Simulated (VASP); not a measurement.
Runs of VASP 6.6.1 on TePt. The structure is that of space group P6_3/mmc (No. 194), or close to it. The cells are those of the table. 

```csv
cell,further INCAR settings,gap on the mesh (eV),pressure (GPa)
"a = 4.167, b = 4.167, c = 5.300 Å, angles 90.0, 90.0, 120.0°, 4 atoms",ALGO = Fast; EDIFF = 1e-06; NBANDS = 24,none,12.1
"a = 4.428, b = 4.428, c = 4.693 Å, angles 90.0, 90.0, 120.0°, 4 atoms",ALGO = Fast; EDIFF = 1e-06; NBANDS = 24,none,22.3
"a = 4.045, b = 4.045, c = 5.626 Å, angles 90.0, 90.0, 120.0°, 4 atoms",ALGO = Fast; EDIFF = 1e-07; NBANDS = 24,none,11.4
"a = 3.767, b = 3.767, c = 6.487 Å, angles 90.0, 90.0, 120.0°, 4 atoms",ALGO = Fast; EDIFF = 1e-07; NBANDS = 24,none,(a)
```

Alike in all rows: task single point; level PBEsol; potentials or basis VASP PAW PBE potentials, release 64 (Te, Pt); no spin polarisation; k mesh 18 × 18 × 10; cutoff (eV) 520; smearing gaussian 0.15 eV.

Fill in the values left out.

(a) 11.1.

Caveats: the PAW data sets were made with another functional, which shifts forces and pressure a little; spin-orbit coupling is left out, which moves the levels of the heavy elements; the stress differs along the axes, from 7 to 13 GPa (at least some runs); the stress differs along the axes, from 10 to 16 GPa (at least some runs); the stress differs along the axes, from 2 to 63 GPa (at least some runs).

A k mesh can miss the band edges, and the runs leave out spin-orbit coupling on Pt, Te.

A gap of «none» marks levels without a gap at the run's occupations.

Timing: 4 timed runs behind this (PBEsol single point; inputs of 4 atoms) took 5.1 to 7.1 min of wall time each, on one MPI rank of AMD EPYC 9755. Launch command: `mpirun -np 1 vasp_std > vasp.out`. The hosts were shared with other jobs.
